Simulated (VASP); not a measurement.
# BAs (Imm2) in VASP: single point with PBE

Aim: the single point of BAs with PBE.

Program: VASP 6.6.1. These are calculated values, not measurements. Logs are shortened: lines on timing, memory, paths and dates and some standing lists are left out, and cuts for length are marked.

## (1) The cell of the first run

It takes space group Imm2 (No. 44, orthorhombic). Conventional cell: a = 3.378 Å, b = 3.378 Å, c = 4.777 Å, α = 90.00°, β = 90.00°, γ = 90.00°. Within 2.7 Å of B (site symmetry mm2) lie 4 As at 2.06 to 2.07 Å. As (site symmetry mm2) has 4 B at 2.06 to 2.07 Å within 2.7 Å.

## (2) Single point, PBE

Contents of INCAR:

```
  ALGO = Normal
  EDIFF = 1E-6
  ENCUT = 500
  GGA = PE
  GGA_COMPAT = F
  ISIF = 2
  ISMEAR = 0
  LASPH = T
  LCHARG = T
  LELF = T
  LREAL = F
  LVHAR = T
  LWAVE = F
  NBANDS = 11
  NELM = 120
  PREC = Accurate
  SIGMA = 0.01
```

Contents of KPOINTS:

```
k-points
0
Gamma
  6 6 6
```

Contents of POSCAR:

```
BAs
1.0
    0.0000000000      2.3885000000      2.3885000000
    2.3885000000      0.0000000000      2.3885000000
    2.3885000000      2.3885000000      0.0000000000
B As
1 1
Direct
    0.0000000000      0.0000000000      0.0000000000
    0.2520933640      0.2479066360      0.2520933640
```

Potentials or basis: VASP PAW PBE potentials, release 64 (B, As).

The run is started by

```bash
$ cat potpaw_PBE.64/B/POTCAR potpaw_PBE.64/As/POTCAR > POTCAR
$ mpirun -np 1 vasp_std > vasp.out
```

OUTCAR:

```text
EDIFF = 1E-6
   ENCUT = 500
   GGA = PE
   ISIF = 2
   ISMEAR = 0
   LASPH = T
   LREAL = F
   NELM = 120
   PREC = Accurate

 ion  position               nearest neighbor table
   1  0.000  0.000  0.000-   2 2.06   2 2.06   2 2.07   2 2.07
   2  0.252  0.248  0.252-   1 2.06   1 2.06   1 2.07   1 2.07

  LATTYP: Found a face centered cubic cell.
 ALAT       =     4.7770000000

  Lattice vectors:

 A1 = (   0.0000000000,   2.3885000000,   2.3885000000)
 A2 = (   2.3885000000,   0.0000000000,   2.3885000000)
 A3 = (   2.3885000000,   2.3885000000,   0.0000000000)

Analysis of symmetry for initial positions (statically):
=====================================================================
 Subroutine PRICEL returns:
 Original cell was already a primitive cell.

 Routine SETGRP: Setting up the symmetry group for a
 face centered cubic supercell.

 Subroutine GETGRP returns: Found  4 space group operations
 (whereof  4 operations were pure point group operations)
 out of a pool of 48 trial point group operations.

The static configuration has the point symmetry C_2v.

Analysis of symmetry for dynamics (positions and initial velocities):
=====================================================================
 Subroutine PRICEL returns:
 Original cell was already a primitive cell.

 Routine SETGRP: Setting up the symmetry group for a
 face centered cubic supercell.

 Subroutine GETGRP returns: Found  4 space group operations
 (whereof  4 operations were pure point group operations)
 out of a pool of 48 trial point group operations.

The dynamic configuration has the point symmetry C_2v.

 Subroutine INISYM returns: Found  4 space group operations
 (whereof  4 operations are pure point group operations),
 and found     1 'primitive' translations

----------------------------------------------------------------------------------------

                                     Primitive cell

  volume of cell :      27.2525

  direct lattice vectors                    reciprocal lattice vectors
     0.000000000  2.388500000  2.388500000    -0.209336404  0.209336404  0.209336404
     2.388500000  0.000000000  2.388500000     0.209336404 -0.209336404  0.209336404
     2.388500000  2.388500000  0.000000000     0.209336404  0.209336404 -0.209336404

  length of vectors
     3.377849094  3.377849094  3.377849094     0.362581287  0.362581287  0.362581287

  position of ions in fractional coordinates (direct lattice)
     0.000000000  0.000000000  0.000000000
     0.252093364  0.247906636  0.252093364

  ion indices of the primitive-cell ions
   primitive index   ion index
                 1           1
                 2           2

----------------------------------------------------------------------------------------

 KPOINTS: k-points

Automatic generation of k-mesh.
 Grid dimensions read from file:
 generate k-points for:    6    6    6

 Generating k-lattice:

  Cartesian coordinates                     Fractional coordinates (reciprocal lattice)
    -0.034889401  0.034889401  0.034889401     0.166666667  0.000000000  0.000000000
     0.034889401 -0.034889401  0.034889401     0.000000000  0.166666667  0.000000000
     0.034889401  0.034889401 -0.034889401     0.000000000  0.000000000  0.166666667

  Length of vectors
     0.060430214  0.060430214  0.060430214

  Shift w.r.t. Gamma in fractional coordinates (k-lattice)
     0.000000000  0.000000000  0.000000000

 Subroutine IBZKPT returns following result:
 ===========================================

 Found     46 irreducible k-points:

 Following reciprocal coordinates:
            Coordinates               Weight
  0.000000  0.000000  0.000000      1.000000
  0.166667  0.000000  0.000000      4.000000
  0.000000  0.166667  0.000000      4.000000
  0.333333  0.000000  0.000000      4.000000
  0.000000  0.333333  0.000000      4.000000
  0.500000  0.000000  0.000000      2.000000
[... 16 lines left out ...]
  0.166667  0.000000 -0.166667      2.000000
 -0.166667 -0.333333 -0.166667      2.000000
 [... further k-points ...]
   k-points           NKPTS =     46   k-points in BZ     NKDIM =     46   number of bands    NBANDS=     11
   number of dos      NEDOS =    301   number of ions     NIONS =      2
   total plane-waves  NPLWV =  21952
   dimension x,y,z NGX =    28 NGY =   28 NGZ =   28
   dimension x,y,z NGXF=    56 NGYF=   56 NGZF=   56
   ions per type =               1   1
   NGX,Y,Z   is equivalent  to a cutoff of  13.78, 13.78, 13.78 a.u.
   NGXF,Y,Z  is equivalent  to a cutoff of  27.56, 27.56, 27.56 a.u.
 SYSTEM =  unknown system
   PREC   = accura    normal or accurate (medium, high low for compatibility)
   ISTART =      0    job   : 0-new  1-cont  2-samecut
   ICHARG =      2    charge: 1-file 2-atom 10-const
   ISPIN  =      1    spin polarized calculation?
   LNONCOLLINEAR =      F non collinear calculations
   LSORBIT =      F    spin-orbit coupling
   LASPH  =      T    aspherical Exc in radial PAW
   ENCUT  =  500.0 eV  36.75 Ry    6.06 a.u.   6.16  6.16  6.16*2*pi/ulx,y,z
   NELM   =    120;   NELMIN=  2; NELMDL= -5     # of ELM steps
   EDIFF  = 0.1E-05   stopping-criterion for ELM
   LREAL  =      F    real-space projection
   EDIFFG = 0.1E-04   stopping-criterion for IOM
   NSW    =      0    number of steps for IOM
   IBRION =     -1    ionic relax: 0-MD 1-quasi-New 2-CG
   NFREE  =      0    steps in history (QN), initial steepest desc. (CG)
   ISIF   =      2    stress and relaxation
   ISYM   =      2    0-nonsym 1-usesym 2-fastsym
   POTIM  = 0.5000    time-step for ionic-motion
   TEBEG  =    0.0;   TEEND  =   0.0 temperature during run
   PSTRESS=    0.0 pullay stress
   NELECT =       8.0000    total number of electrons
   NUPDOWN=      -1.0000    fix difference up-down
   EMIN   =  10.00;   EMAX   =-10.00  energy-range for DOS
   EFERMI =   0.00;   METHOD = LEGACY
   ISMEAR =     0;   SIGMA  =   0.01  broadening in eV -4-tet -1-fermi 0-gaus
   EFERMI_NEDOS =   21; number of points for ismear=-14 and -15
   IALGO  =     38    algorithm
   IMIX   =      4    mixing-type and parameters
     AMIX     =   0.40;   BMIX     =  1.00
     AMIX_MAG =   1.60;   BMIX_MAG =  1.00
  volume/ion in A,a.u.               =      13.63        91.95
  Fermi-wavevector in a.u.,A,eV,Ry     =   1.088018  2.056057 16.106360  1.183784
  Thomas-Fermi vector in A             =   2.224191
   LORBIT       =      0    0 simple, 1 ext, 2 COOP (PROOUT), +10 PAW based schemes
   GGA     = PE    functional components
   LHFCALC =     F    Hartree Fock is set to
   AEXX    =    0.0000 exact exchange contribution
   IVDW    =     0    specifies the selected vdW correction
   LEPSILON=     F    determine dielectric tensor
   LRPA    =     F    only Hartree local field effects (RPA)
 non-spin polarized calculation
 Gauss-broadening in eV      SIGMA  =   0.01
  energy-cutoff  :      500.00
  volume of cell :       27.25
 maximum number of plane-waves:       701
 NGX is ok and might be reduce to    28
   NGX = 13   NGY = 13   NGZ = 13

 number of electron       8.0000000 magnetization

 Free energy of the ion-electron system (eV)
  ---------------------------------------------------
  ext. energy  EPLUGINS =         0.00000000
  ---------------------------------------------------
  free energy    TOTEN  =       -11.38652431 eV

  energy without entropy =      -11.38652431  energy(sigma->0) =      -11.38652431

 E-fermi :   6.2698     XC(G=0): -10.5810

 val. band max:        6.2030267691   @ k =   0.0000   0.0000   0.0000
 cond. band min:       7.4044144659   @ k =   0.3333   0.0000   0.3333
 fundamental gap:      1.2013876968
 Fermi energy:         6.2698023862

 k-point     1 :       0.0000    0.0000    0.0000
  band No.  band energies     occupation
      1      -9.2707      2.00000
      2       6.0620      2.00000
      3       6.1330      2.00000
      4       6.2030      2.00000
      5       9.3520      0.00000
      6       9.4058      0.00000
      7       9.4610      0.00000
      8      10.8197      0.00000
      9      15.7140      0.00000
     10      19.0789      0.00000
     11      19.0791      0.00000

 k-point     2 :       0.1667    0.0000    0.0000
  band No.  band energies     occupation
      1      -8.8174      2.00000
      2       3.1496      2.00000
      3       5.4251      2.00000
      4       5.5033      2.00000
      5       9.4455      0.00000
      6      10.2521      0.00000
      7      10.3280      0.00000
      8      12.7812      0.00000
      9      17.1322      0.00000
     10      17.4068      0.00000
     11      17.4101      0.00000

 k-point     3 :       0.0000    0.1667    0.0000
  band No.  band energies     occupation
      1      -8.8182      2.00000
      2       3.1965      2.00000
      3       5.3968      2.00000
      4       5.4768      2.00000
      5       9.4186      0.00000
      6      10.2602      0.00000
      7      10.3357      0.00000
      8      12.7828      0.00000
      9      17.1347      0.00000
     10      17.4272      0.00000
     11      17.4345      0.00000

 k-point     4 :       0.3333    0.0000    0.0000
  band No.  band energies     occupation
      1      -7.5492      2.00000
      2      -0.6291      2.00000
      3       4.5860      2.00000
      4       4.6599      2.00000
      5       9.0048      0.00000
      6      10.9166      0.00000
      7      11.0194      0.00000
      8      14.8170      0.00000
      9      17.6197      0.00000
     10      18.1164      0.00000
     11      18.1548      0.00000

 k-point     5 :       0.0000    0.3333    0.0000
  band No.  band energies     occupation
      1      -7.5541      2.00000
      2      -0.5922      2.00000
      3       4.5714      2.00000
      4       4.6464      2.00000
      5       8.9849      0.00000
      6      10.8980      0.00000
      7      11.0007      0.00000
      8      14.8079      0.00000
      9      17.6310      0.00000
     10      18.1534      0.00000
     11      18.1916      0.00000
[... 211 lines left out ...]
 k-point    21 :      -0.3333    0.5000   -0.3333
  band No.  band energies     occupation
      1      -6.6793      2.00000
      2      -1.3200      2.00000
      3       2.0930      2.00000
      4       4.1586      2.00000
      5       9.6355      0.00000
      6      11.7470      0.00000
      7      11.8634      0.00000
      8      14.7562      0.00000
      9      17.3211      0.00000
     10      18.2191      0.00000
     11      21.0452      0.00000

 k-point    22 :      -0.1667    0.1667    0.0000
  band No.  band energies     occupation
      1      -8.0842      2.00000
      2       1.5870      2.00000
      3       2.8391      2.00000
      4       5.2421      2.00000
      5      10.1172      0.00000
      6      10.6967      0.00000
      7      11.5492      0.00000
      8      13.1119      0.00000
      9      15.9888      0.00000
     10      18.3679      0.00000
     11      19.2469      0.00000

 k-point    23 :       0.1667    0.0000   -0.1667
  band No.  band energies     occupation
      1      -8.0825      2.00000
      2       1.5445      2.00000
      3       2.8451      2.00000
      4       5.2952      2.00000
      5      10.1348      0.00000
      6      10.6416      0.00000
      7      11.5854      0.00000
      8      13.1201      0.00000
      9      15.9894      0.00000
     10      18.3437      0.00000
     11      19.2362      0.00000

 k-point    24 :      -0.1667   -0.3333   -0.1667
  band No.  band energies     occupation
      1      -8.0859      2.00000
      2       1.6299      2.00000
      3       2.8343      2.00000
      4       5.1875      2.00000
      5      10.1046      0.00000
      6      10.7479      0.00000
      7      11.5127      0.00000
      8      13.1034      0.00000
      9      15.9882      0.00000
     10      18.3915      0.00000
     11      19.2570      0.00000

 [... further k-points ...]
[... 5 lines left out ...]
  --------------------------------------------------------------------------------------
  -------------------------------------------------------------------------------------
  Total        0.5913709      0.5898187      0.5913709      0.0000000      0.0000000     -0.0754592
  in kB       34.7668053     34.6755494     34.7668053      0.0000000      0.0000000     -4.4362610
  external PRESSURE =      34.7363867 kB  Pullay stress =       0.0000000 kB

 VOLUME and BASIS-vectors are now :
 -----------------------------------------------------------------------------
  energy-cutoff  :      500.00
  volume of cell :       27.25
      direct lattice vectors                 reciprocal lattice vectors
     0.000000000  2.388500000  2.388500000    -0.209336404  0.209336404  0.209336404
     2.388500000  0.000000000  2.388500000     0.209336404 -0.209336404  0.209336404
     2.388500000  2.388500000  0.000000000     0.209336404  0.209336404 -0.209336404

 POSITION                                       TOTAL-FORCE (eV/Angst)
 -----------------------------------------------------------------------------------
      0.00000      0.00000      0.00000         0.000000      0.169195      0.000000
      1.19425      1.20425      1.19425         0.000000     -0.169195      0.000000
 -----------------------------------------------------------------------------------
    total drift:                               -0.000000      0.000003     -0.000000

  FREE ENERGIE OF THE ION-ELECTRON SYSTEM (eV)
  ---------------------------------------------------
  free  energy   TOTEN  =       -11.3865243077 eV

  energy  without entropy=      -11.3865243077  energy(sigma->0) =      -11.38652431
```

Wall time 9.7 s (1 thread of Intel Xeon Platinum 8559C (Emerald Rapids), shared host); peak memory 0.16 GiB.

Results:

```
Free energy            : -11.3865 eV
Pressure               : 3.5 GPa
Largest force          : 0.169 eV/Å
Band gap on the k mesh : 1.20 eV, indirect (least direct gap 3.15 eV)
```

Forces in eV/Å, atoms in the order of the input:
```
B    0.000  0.169  0.000
As   0.000 -0.169  0.000
```

A k mesh can miss the band edges.
